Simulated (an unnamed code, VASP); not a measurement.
# Sr2TiCd2SiS8 in VASP and in the unnamed code

```xyz
14
Lattice="10.2821 0.0000 0.0000 0.0000 5.0775 3.1850 0.0000 -5.0775 3.1850" Properties=species:S:1:pos:R:3 pbc="T T T"
Sr   -0.0219   -0.0077    0.0165
Sr    5.1629   -0.0077    0.0165
Cd    7.7116   -1.7075    2.8453
Cd    2.5705    1.8597    2.7942
Si    7.7116    2.2016    3.1443
Ti    2.5705   -2.2257    3.0828
S     4.4158   -2.3159    4.4121
S     5.9891    2.2755    4.4259
S     0.7252   -2.3159    4.4121
S     9.4340    2.2755    4.4259
S     7.7116   -1.0273    5.2108
S     2.5705    0.9086    5.0588
S     7.7116    0.6628    1.6844
S     2.5705   -0.5759    1.5583
```

Alike in both runs: functional PBE; k mesh 3 × 5 × 5; occupations fermi-dirac, width 0.02 eV; no spin polarisation.

The unnamed code relaxed the structure, and its values are those at the end. VASP's run is a single point on that final structure, the one shown.

|  | VASP | unnamed code |
| --- | --- | --- |
| version | VASP 6.6.1 | unnamed code |
| potentials or method | VASP PAW PBE potentials, release 64 (Sr_sv, Cd, Si, Ti_sv, S) | plane-wave PAW, scalar-relativistic |
| plane-wave cutoff (eV) | 520 | 420 |
| valence electrons in the cell | 108 | 124 |

|  | VASP | unnamed code | unnamed code less VASP |
| --- | --- | --- | --- |
| gap on the k mesh at the Fermi level (eV) | 1.84 | 1.84 | +0.001 |
| pressure (GPa) | 2.2 | 2.1 | -0.10 |
| rms of the force components (eV/Å) | 0.016 | 0.001 | -0.0149 |

The functional is the same, so the differences come from potentials, cutoffs and numerics. VASP's potentials hold 108 valence electrons a cell and the unnamed code's 124, so a difference there can come from the potentials and not from the codes. The unnamed code's warnings: stress scf threshold loose.

Run times:

|  | VASP | unnamed code |
| --- | --- | --- |
| wall time | not given | 7.2 min |
| run on | 4 cores (one MPI rank each) | 1 thread |
| processor | Intel Xeon 6975P-C (Granite Rapids) | Arm Neoverse V2 |
| launch command | `mpirun -np 4 vasp_std > vasp.out` | `dft run input.yaml --threads 1 --pin off --max-ram 3072MiB --backend cpu --events-out ev --progress --plain --runs-dir out` |

Each run was timed once on a host shared with other jobs, which can slow it. The unnamed code's time covers its whole relaxation, of 7 steps. The unnamed code was a development build.
